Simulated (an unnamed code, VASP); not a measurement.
# Sc2GaN3 in VASP and in the unnamed code

INCAR

```
SYSTEM = Sc2GaN3
ALGO = Normal
EDIFF = 1E-7
ENCUT = 520
GGA = PE
ISIF = 2
ISMEAR = 0
LASPH = .TRUE.
LCHARG = .FALSE.
LREAL = .FALSE.
LWAVE = .FALSE.
NBANDS = 34
NELM = 60
PREC = Accurate
SIGMA = 0.1
```

Contents of KPOINTS:

```
k-points
0
G
  6 6 6
  0 0 0
```

POSCAR

```
Sc2GaN3
1.0
    2.5126913600      1.4507030300      4.0443318100
   -2.5126913600      1.4507030300      4.0443318100
    0.0000000000     -2.9014060600      4.0443318100
Sc Ga N
2 1 3
Direct
    0.1235570000      0.1235570000      0.1235570000
    0.8764430000      0.8764430000      0.8764430000
    0.5000000000      0.5000000000      0.5000000000
    0.0000000000      0.5000000000      0.5000000000
    0.5000000000      0.5000000000      0.0000000000
    0.5000000000      0.0000000000      0.5000000000
```

Input for the unnamed code:

```yaml
crystal:
  lattice:
    - [2.51269136, 1.45070303, 4.04433181]
    - [-2.51269136, 1.45070303, 4.04433181]
    - [0.0, -2.90140606, 4.04433181]
  atoms:
    - { symbol: Sc, position: [0.123557, 0.123557, 0.123557] }
    - { symbol: Sc, position: [0.876443, 0.876443, 0.876443] }
    - { symbol: Ga, position: [0.5, 0.5, 0.5] }
    - { symbol: "N", position: [0.0, 0.5, 0.5] }
    - { symbol: "N", position: [0.5, 0.5, 0.0] }
    - { symbol: "N", position: [0.5, 0.0, 0.5] }
basis:
  ecutwfc: 420
kpoints:
  mp_grid: { grid: [6, 6, 6] }
hamiltonian:
  xc: pbe
scf:
  occupations: { method: gaussian, width: 0.1 }
  lower_state_search: "off"
output:
  forces: true
  stress: true
  eigenvalues: true
```

Change from the starting cell: species swapped into the Eu2Al3Ag type (R-3m, No. 166).

Alike in both runs: task single point; functional PBE; k mesh 6 × 6 × 6; occupations gaussian, width 0.1 eV; no spin polarisation.

```csv
,VASP,unnamed code
version,VASP 6.6.1,unnamed code
potentials or method,"VASP PAW PBE potentials, release 64 (Sc_sv, Ga_d, N)","scalar-relativistic, plane waves, PAW"
plane-wave cutoff (eV),520,420
valence electrons in the cell,50,50
```

|  | VASP | unnamed code | unnamed code less VASP |
| --- | --- | --- | --- |
| gap on the k mesh at the Fermi level (eV) | none | none | - |
| pressure (GPa) | -17.1 | -17.2 | -0.10 |
| traceless stress, the component that is largest in VASP (GPa) | -10.62 | -10.64 | -0.019 |
| rms of the force components (eV/Å) | 0.029 | 0.029 | +0.0001 |

Atom by atom the forces differ by 0.000 eV/Å (rms over components). A gap of «none» marks a metal or a gap that the smearing closes.

Time and hardware:

|  | VASP | unnamed code |
| --- | --- | --- |
| wall time | not given | 5 s |
| run on | 1 core | 1 thread |
| processor | Intel Xeon 6975P-C (Granite Rapids) | Arm Neoverse V2 |
| launch command | `mpirun -np 1 vasp_std > vasp.out` | `dft run input.yaml --threads 1 --pin off --max-ram 2560MiB --backend cpu --events-out ev --progress --plain --runs-dir out` |

Each time is that of a single run on a shared host, so it is rough. A run may also have computed things that aren't shown. The unnamed code was a development build.
